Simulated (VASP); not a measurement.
TiB2:

```
CELL_PARAMETERS angstrom
3.02920 0.00000 0.00000
-1.51460 2.62336 0.00000
0.00000 0.00000 3.22840
ATOMIC_POSITIONS crystal
Ti 0.00000 0.00000 0.00000
B 0.33333 0.66667 0.50000
B 0.66667 0.33333 0.50000
```

```yaml
Program: VASP 6.6.1
Task: relaxation of cell and atoms
Functional: LDA
Potentials_or_basis: VASP PAW LDA potentials, release 64 (Ti_sv, B)
Cutoff: 500 eV
k_mesh: 9 × 9 × 6
Occupations: gaussian, width 0.1 eV
Spin: no spin polarisation
```

At the start: pressure -10.8 GPa; volume 8.55 Å³/atom.

**Question.** How do energy, volume and symmetry change on relaxing?

**Answer.** Over 5 steps the energy falls by 12.9 meV/atom and the volume is 8.19 Å³/atom (-4.3 %); space group P6/mmm (No. 191, to 0.1 Å) before and after.

Step by step:
```csv
step,energy change (eV),largest force (eV/Å),pressure (GPa),volume (Å³)
1,0.0000,0.0000,-10.75,25.66
2,0.0004,0.0000,12.71,23.58
3,-0.0374,0.0000,0.07,24.59
4,-0.0374,0.0000,0.30,24.57
5,-0.0388,0.0000,0.18,24.56
```

Final structure:
```
CELL_PARAMETERS angstrom
2.99607 0.00000 0.00000
-1.49803 2.59467 0.00000
0.00000 0.00000 3.15895
ATOMIC_POSITIONS crystal
Ti 0.00000 0.00000 0.00000
B 0.33333 0.66667 0.50000
B 0.66667 0.33333 0.50000
```

Run time: the LDA cell relaxation behind this (3 atoms in its input) needed 30 s of wall time on one MPI rank of Intel Xeon 8481C. The command was `mpirun -np 1 vasp_std > vasp.out`. The host was shared with other jobs, which can slow a run.
